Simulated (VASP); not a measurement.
Here is a VASP 6.6.1 calculation.

File INCAR:

```
PREC = Accurate ; ENCUT = 400
EDIFF = 1E-6 ; ISMEAR = -1
SIGMA = 0.02 ; LREAL = F
LASPH = T ; NELM = 120
ALGO = Normal ; ISIF = 2
LWAVE = F ; LCHARG = F
GGA = PE ; IVDW = 12
NBANDS = 36 ; GGA_COMPAT = F
```

File KPOINTS:

```
Automatic mesh
0
Gamma
  1 1 1
```

File POSCAR:

```
HCl
1.0
    6.7386640000      0.0000000000      0.0000000000
    0.0000000000      6.7386640000      0.0000000000
    0.0000000000      0.0000000000      6.7386640000
Cl H
6 6
Direct
    0.0893648949      1.0277259706      1.1836322452
    1.2350816126      0.7517662255      0.4765633069
    0.3793333515      0.4131531117      0.7623024386
    0.5394392716      0.1003611398      0.2724130480
    0.8740308168      0.1129303969      0.6331967286
    0.8024290868      0.4946826255      0.1591710167
   -0.0068559584      1.1809610926      1.1909333957
    1.4391428331      0.7690099996      0.5243620991
    0.4723043025      0.3280917404      0.8960381464
    0.3934904604     -0.0266521673      0.2693857417
    0.7347302076      0.0689008979      0.5004998023
    0.9757720521      0.5208005622      0.2451227721
```

Potentials or basis: VASP PAW PBE potentials, release 64 (Cl, H).

The run is started by

```sh
$ cat potpaw_PBE.64/Cl/POTCAR potpaw_PBE.64/H/POTCAR > POTCAR
$ mpirun -np 1 vasp_gam > vasp.out
```

(1) What does it give for the dispersion energy per atom?

(2) Predict the pressure.

(3) What does it give for the largest force?

## Answers

(1) -0.063 eV.

(2) 1.3 GPa.

(3) 2.974 eV/Å.

Caveat: the k points lie up to 0.93 Å⁻¹ apart, too coarse for converged energies, forces and pressures.

Timing: the PBE+D3(BJ) single point behind this (12 atoms in its input) took 17 s (wall time) on one MPI rank of Intel Xeon (Emerald Rapids). The host was shared with other jobs, which can slow a run.
